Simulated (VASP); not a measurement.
# TaN (Imm2) in VASP: single point with LDA

Aim: the single point of TaN with LDA.

All numbers are computed with VASP 6.6.1; they aren't measurements. Logs are shortened: lines on timing, memory, paths and dates and some standing lists are left out, and cuts for length are marked.

### 1 The cell of the first run

The structure is orthorhombic, space group Imm2 (No. 44). The conventional cell has a = 3.074 Å, b = 4.348 Å, c = 3.074 Å, α = 90.00°, β = 90.00°, γ = 90.00°. Ta (site symmetry mm2) has 6 N at 2.05 to 2.31 Å within 2.7 Å. N (site symmetry mm2) has 6 Ta at 2.05 to 2.31 Å within 2.7 Å.

### 2 Single point, LDA (atoms displaced along several vibrational modes)

INCAR reads:

```
PREC = Accurate ; ENCUT = 1330
EDIFF = 1E-6 ; ISMEAR = 0
SIGMA = 0.15 ; LREAL = False
LASPH = True ; NELM = 120
ALGO = Normal ; ISIF = 2
LWAVE = False ; LCHARG = True
LELF = True ; LVHAR = True
NBANDS = 16 ; GGA_COMPAT = False
```

KPOINTS reads:

```
regular mesh
0
Gamma
  18 18 18
```

POSCAR reads:

```
TaN
1.0
    0.0000000000      2.1738356505      2.1738356505
    2.1738356505      0.0000000000      2.1738356505
    2.1738356505      2.1738356505      0.0000000000
Ta N
1 1
Direct
    0.5000000000      0.5043443495      0.5000000000
    0.0000000000     -0.0561219980      0.0000000000
```

Potentials or basis: VASP PAW LDA potentials, release 64 (Ta_sv_GW, N_h).

Started as:

```sh
$ cat potpaw_LDA.64/Ta_sv_GW/POTCAR potpaw_LDA.64/N_h/POTCAR > POTCAR
$ mpirun -np 1 vasp_std > vasp.out
```

OUTCAR:

```text
PREC = Accurate
   ENCUT = 1330
   EDIFF = 1E-6
   ISMEAR = 0
   LREAL = False
   LASPH = True
   NELM = 120
   ISIF = 2

 ion  position               nearest neighbor table
   1  0.500  0.504  0.500-   2 2.05   2 2.05   2 2.18   2 2.18   2 2.31   2 2.31
   2  0.000  0.944  0.000-   1 2.05   1 2.05   1 2.18   1 2.18   1 2.31   1 2.31

  LATTYP: Found a face centered cubic cell.
 ALAT       =     4.3476713010

  Lattice vectors:

 A1 = (   0.0000000000,   2.1738356505,   2.1738356505)
 A2 = (   2.1738356505,   0.0000000000,   2.1738356505)
 A3 = (   2.1738356505,   2.1738356505,   0.0000000000)

Analysis of symmetry for initial positions (statically):
=====================================================================
 Subroutine PRICEL returns:
 Original cell was already a primitive cell.

 Routine SETGRP: Setting up the symmetry group for a
 face centered cubic supercell.

 Subroutine GETGRP returns: Found  4 space group operations
 (whereof  4 operations were pure point group operations)
 out of a pool of 48 trial point group operations.

The static configuration has the point symmetry C_2v.

Analysis of symmetry for dynamics (positions and initial velocities):
=====================================================================
 Subroutine PRICEL returns:
 Original cell was already a primitive cell.

 Routine SETGRP: Setting up the symmetry group for a
 face centered cubic supercell.

 Subroutine GETGRP returns: Found  4 space group operations
 (whereof  4 operations were pure point group operations)
 out of a pool of 48 trial point group operations.

The dynamic configuration has the point symmetry C_2v.

 Subroutine INISYM returns: Found  4 space group operations
 (whereof  4 operations are pure point group operations),
 and found     1 'primitive' translations

----------------------------------------------------------------------------------------

                                     Primitive cell

  volume of cell :      20.5452

  direct lattice vectors                    reciprocal lattice vectors
     0.000000000  2.173835651  2.173835651    -0.230008188  0.230008188  0.230008188
     2.173835651  0.000000000  2.173835651     0.230008188 -0.230008188  0.230008188
     2.173835651  2.173835651  0.000000000     0.230008188  0.230008188 -0.230008188

  length of vectors
     3.074267859  3.074267859  3.074267859     0.398385869  0.398385869  0.398385869

  position of ions in fractional coordinates (direct lattice)
     0.500000000  0.504344350  0.500000000
     0.000000000  0.943878002  0.000000000

  ion indices of the primitive-cell ions
   primitive index   ion index
                 1           1
                 2           2

----------------------------------------------------------------------------------------

 KPOINTS: regular mesh

Automatic generation of k-mesh.
 Grid dimensions read from file:
 generate k-points for:   18   18   18

 Generating k-lattice:

  Cartesian coordinates                     Fractional coordinates (reciprocal lattice)
    -0.012778233  0.012778233  0.012778233     0.055555556  0.000000000  0.000000000
     0.012778233 -0.012778233  0.012778233     0.000000000  0.055555556  0.000000000
     0.012778233  0.012778233 -0.012778233     0.000000000  0.000000000  0.055555556

  Length of vectors
     0.022132548  0.022132548  0.022132548

  Shift w.r.t. Gamma in fractional coordinates (k-lattice)
     0.000000000  0.000000000  0.000000000

 Subroutine IBZKPT returns following result:
 ===========================================

 Found    865 irreducible k-points:

 Following reciprocal coordinates:
            Coordinates               Weight
  0.000000  0.000000  0.000000      1.000000
  0.055556  0.000000  0.000000      4.000000
  0.000000  0.055556  0.000000      4.000000
  0.111111  0.000000  0.000000      4.000000
  0.000000  0.111111  0.000000      4.000000
  0.166667  0.000000  0.000000      4.000000
[... 16 lines left out ...]
  0.000000  0.111111  0.055556      8.000000
  0.055556  0.000000  0.111111      4.000000
 [... further k-points ...]
   k-points           NKPTS =    865   k-points in BZ     NKDIM =    865   number of bands    NBANDS=     16
   number of dos      NEDOS =    301   number of ions     NIONS =      2
   total plane-waves  NPLWV =  64000
   dimension x,y,z NGX =    40 NGY =   40 NGZ =   40
   dimension x,y,z NGXF=    80 NGYF=   80 NGZF=   80
   ions per type =               1   1
   NGX,Y,Z   is equivalent  to a cutoff of  21.63, 21.63, 21.63 a.u.
   NGXF,Y,Z  is equivalent  to a cutoff of  43.26, 43.26, 43.26 a.u.
 SYSTEM =  unknown system
   PREC   = accura    normal or accurate (medium, high low for compatibility)
   ISTART =      0    job   : 0-new  1-cont  2-samecut
   ICHARG =      2    charge: 1-file 2-atom 10-const
   ISPIN  =      1    spin polarized calculation?
   LNONCOLLINEAR =      F non collinear calculations
   LSORBIT =      F    spin-orbit coupling
   LASPH  =      T    aspherical Exc in radial PAW
   ENCUT  = 1330.0 eV  97.75 Ry    9.89 a.u.   9.14  9.14  9.14*2*pi/ulx,y,z
   NELM   =    120;   NELMIN=  2; NELMDL= -5     # of ELM steps
   EDIFF  = 0.1E-05   stopping-criterion for ELM
   LREAL  =      F    real-space projection
   EDIFFG = 0.1E-04   stopping-criterion for IOM
   NSW    =      0    number of steps for IOM
   IBRION =     -1    ionic relax: 0-MD 1-quasi-New 2-CG
   NFREE  =      0    steps in history (QN), initial steepest desc. (CG)
   ISIF   =      2    stress and relaxation
   ISYM   =      2    0-nonsym 1-usesym 2-fastsym
   POTIM  = 0.5000    time-step for ionic-motion
   TEBEG  =    0.0;   TEEND  =   0.0 temperature during run
   PSTRESS=    0.0 pullay stress
   NELECT =      18.0000    total number of electrons
   NUPDOWN=      -1.0000    fix difference up-down
   EMIN   =  10.00;   EMAX   =-10.00  energy-range for DOS
   EFERMI =   0.00;   METHOD = LEGACY
   ISMEAR =     0;   SIGMA  =   0.15  broadening in eV -4-tet -1-fermi 0-gaus
   EFERMI_NEDOS =   21; number of points for ismear=-14 and -15
   IALGO  =     38    algorithm
   IMIX   =      4    mixing-type and parameters
     AMIX     =   0.40;   BMIX     =  1.00
     AMIX_MAG =   1.60;   BMIX_MAG =  1.00
  volume/ion in A,a.u.               =      10.27        69.32
  Fermi-wavevector in a.u.,A,eV,Ry     =   1.566495  2.960246 33.387418  2.453906
  Thomas-Fermi vector in A             =   2.668814
   LORBIT       =      0    0 simple, 1 ext, 2 COOP (PROOUT), +10 PAW based schemes
   GGA     = CA    functional components
   LHFCALC =     F    Hartree Fock is set to
   AEXX    =    0.0000 exact exchange contribution
   IVDW    =     0    specifies the selected vdW correction
   LEPSILON=     F    determine dielectric tensor
   LRPA    =     F    only Hartree local field effects (RPA)
 non-spin polarized calculation
 Gauss-broadening in eV      SIGMA  =   0.15
  energy-cutoff  :     1330.00
  volume of cell :       20.55
 maximum number of plane-waves:      2285
 NGX is ok and might be reduce to    40

 number of electron      18.0000000 magnetization

 Free energy of the ion-electron system (eV)
  ---------------------------------------------------
  ext. energy  EPLUGINS =         0.00000000
  ---------------------------------------------------
  free energy    TOTEN  =       -26.50784606 eV

  energy without entropy =      -26.49878046  energy(sigma->0) =      -26.50331326

 E-fermi :  14.2687     XC(G=0): -14.2635

 val. band max:       14.2686696289   @ k =   0.2222   0.1667  -0.4444
 cond. band min:      14.2717794973   @ k =  -0.2778   0.2778   0.0556
 fundamental gap:      0.0031098684
 Fermi energy:        14.2686929440

 k-point     1 :       0.0000    0.0000    0.0000
  band No.  band energies     occupation
      1     -54.6364      2.00000
      2     -21.0801      2.00000
      3     -21.0704      2.00000
      4     -21.0541      2.00000
      5      -4.4988      2.00000
      6       9.6178      2.00000
[... 8 lines left out ...]
     15      23.5252      0.00000
     16      38.4527      0.00000

 k-point     2 :       0.0556    0.0000    0.0000
  band No.  band energies     occupation
      1     -54.6344      2.00000
      2     -21.1100      2.00000
      3     -21.0722      2.00000
      4     -21.0617      2.00000
      5      -4.4168      2.00000
      6       9.1483      2.00000
[... 8 lines left out ...]
     15      23.7653      0.00000
     16      37.5942      0.00000

 k-point     3 :       0.0000    0.0556    0.0000
  band No.  band energies     occupation
      1     -54.6344      2.00000
      2     -21.0998      2.00000
      3     -21.0830      2.00000
      4     -21.0604      2.00000
      5      -4.4184      2.00000
      6       9.2420      2.00000
[... 8 lines left out ...]
     15      23.7698      0.00000
     16      37.3958      0.00000

 k-point     4 :       0.1111    0.0000    0.0000
  band No.  band energies     occupation
      1     -54.6283      2.00000
      2     -21.2029      2.00000
      3     -21.0802      2.00000
      4     -21.0730      2.00000
      5      -4.1782      2.00000
      6       8.4059      2.00000
[... 8 lines left out ...]
     15      24.4469      0.00000
     16      35.7201      0.00000

 k-point     5 :       0.0000    0.1111    0.0000
  band No.  band energies     occupation
      1     -54.6284      2.00000
      2     -21.1919      2.00000
      3     -21.0915      2.00000
      4     -21.0698      2.00000
      5      -4.1847      2.00000
      6       8.5547      2.00000
[... 8 lines left out ...]
     15      24.4606      0.00000
     16      35.5123      0.00000

 k-point     6 :       0.1667    0.0000    0.0000
  band No.  band energies     occupation
      1     -54.6191      2.00000
      2     -21.3444      2.00000
      3     -21.0931      2.00000
      4     -21.0871      2.00000
      5      -3.8046      2.00000
      6       7.5697      2.00000
[... 8 lines left out ...]
     15      25.4462      0.00000
     16      33.7810      0.00000

 k-point     7 :       0.0000    0.1667    0.0000
  band No.  band energies     occupation
      1     -54.6193      2.00000
      2     -21.3312      2.00000
      3     -21.1044      2.00000
      4     -21.0828      2.00000
      5      -3.8188      2.00000
      6       7.7249      2.00000
[... 8 lines left out ...]
     15      25.4595      0.00000
     16      33.6186      0.00000

 k-point     8 :       0.2222    0.0000    0.0000
  band No.  band energies     occupation
      1     -54.6078      2.00000
      2     -21.5136      2.00000
      3     -21.1088      2.00000
      4     -21.1037      2.00000
      5      -3.3285      2.00000
      6       6.7045      2.00000
[... 8 lines left out ...]
     15      26.4942      0.00000
     16      32.1936      0.00000

 k-point     9 :       0.0000    0.2222    0.0000
  band No.  band energies     occupation
      1     -54.6080      2.00000
      2     -21.4977      2.00000
      3     -21.1202      2.00000
      4     -21.0985      2.00000
      5      -3.3526      2.00000
      6       6.8396      2.00000
[... 8 lines left out ...]
     15      26.4617      0.00000
     16      32.1476      0.00000
[... 172 lines left out ...]
 k-point    19 :       0.0000    0.5000    0.0000
  band No.  band energies     occupation
      1     -54.5674      2.00000
      2     -22.0595      2.00000
      3     -21.1760      2.00000
      4     -21.1541      2.00000
      5      -1.3118      2.00000
      6       3.8472      2.00000
[... 8 lines left out ...]
     15      26.0877      0.00000
     16      26.8327      0.00000

 k-point    20 :       0.0556    0.0556    0.0000
  band No.  band energies     occupation
      1     -54.6337      2.00000
      2     -21.1096      2.00000
      3     -21.0828      2.00000
      4     -21.0642      2.00000
      5      -4.3911      2.00000
      6       9.0884      2.00000
[... 8 lines left out ...]
     15      23.8468      0.00000
     16      37.2984      0.00000

 k-point    21 :       0.0556    0.0000    0.0556
  band No.  band energies     occupation
      1     -54.6337      2.00000
      2     -21.0919      2.00000
      3     -21.0903      2.00000
      4     -21.0741      2.00000
      5      -4.3931      2.00000
      6       8.9829      2.00000
[... 8 lines left out ...]
     15      23.8471      0.00000
     16      37.3191      0.00000

 k-point    22 :       0.1111    0.0556    0.0000
  band No.  band energies     occupation
      1     -54.6290      2.00000
      2     -21.1807      2.00000
      3     -21.0894      2.00000
      4     -21.0746      2.00000
      5      -4.2074      2.00000
      6       8.4457      2.00000
[... 8 lines left out ...]
     15      24.3770      0.00000
     16      35.8993      0.00000

 k-point    23 :       0.0000    0.1111    0.0556
  band No.  band energies     occupation
      1     -54.6290      2.00000
      2     -21.1702      2.00000
      3     -21.0970      2.00000
      4     -21.0752      2.00000
      5      -4.2121      2.00000
      6       8.5391      2.00000
[... 8 lines left out ...]
     15      24.3880      0.00000
     16      35.8456      0.00000

 k-point    24 :       0.0556    0.0000    0.1111
  band No.  band energies     occupation
      1     -54.6290      2.00000
      2     -21.1679      2.00000
      3     -21.0926      2.00000
      4     -21.0826      2.00000
      5      -4.2127      2.00000
      6       8.4093      2.00000
[... 8 lines left out ...]
     15      24.3816      0.00000
     16      36.0863      0.00000

 [... further k-points ...]
[... 5 lines left out ...]
  --------------------------------------------------------------------------------------
  -------------------------------------------------------------------------------------
  Total        1.4199084      0.1606128      1.4199084      0.0000000      0.0000000     -0.3364103
  in kB      110.7288510     12.5250866    110.7288510      0.0000000      0.0000000    -26.2343140
  external PRESSURE =      77.9942629 kB  Pullay stress =       0.0000000 kB

 VOLUME and BASIS-vectors are now :
 -----------------------------------------------------------------------------
  energy-cutoff  :     1330.00
  volume of cell :       20.55
      direct lattice vectors                 reciprocal lattice vectors
     0.000000000  2.173835651  2.173835651    -0.230008188  0.230008188  0.230008188
     2.173835651  0.000000000  2.173835651     0.230008188 -0.230008188  0.230008188
     2.173835651  2.173835651  0.000000000     0.230008188  0.230008188 -0.230008188

 POSITION                                       TOTAL-FORCE (eV/Angst)
 -----------------------------------------------------------------------------------
      2.18328      2.17384      2.18328        -1.367164      0.000000     -1.367164
      2.05184      0.00000      2.05184         1.367164      0.000000      1.367164
 -----------------------------------------------------------------------------------
    total drift:                               -0.000027      0.000000     -0.000027

  FREE ENERGIE OF THE ION-ELECTRON SYSTEM (eV)
  ---------------------------------------------------
  free  energy   TOTEN  =       -26.5078460576 eV

  energy  without entropy=      -26.4987804594  energy(sigma->0) =      -26.50331326
```

Wall time 9.4 min (1 thread of Intel Xeon 6975P-C (Granite Rapids), shared host); peak memory 1.3 GiB.

Results:

- Free energy: -26.5078 eV
- Pressure: 7.8 GPa
- Largest force: 1.933 eV/Å
- Band gap on the k mesh: zero (bands 9 and 10 overlap by 3.59 eV)

Forces on the atoms (eV/Å):
```
Ta  -1.367  0.000 -1.367
N    1.367  0.000  1.367
```

Caveat: the cell differs from its parent crystal (atoms displaced along several vibrational modes); the stress differs along the axes, from 1 to 11 GPa; spin-orbit coupling is left out, which moves the levels of the heavy elements; forces of over 1 eV/Å act on the atoms, so gaps and moduli don't describe the material at rest.
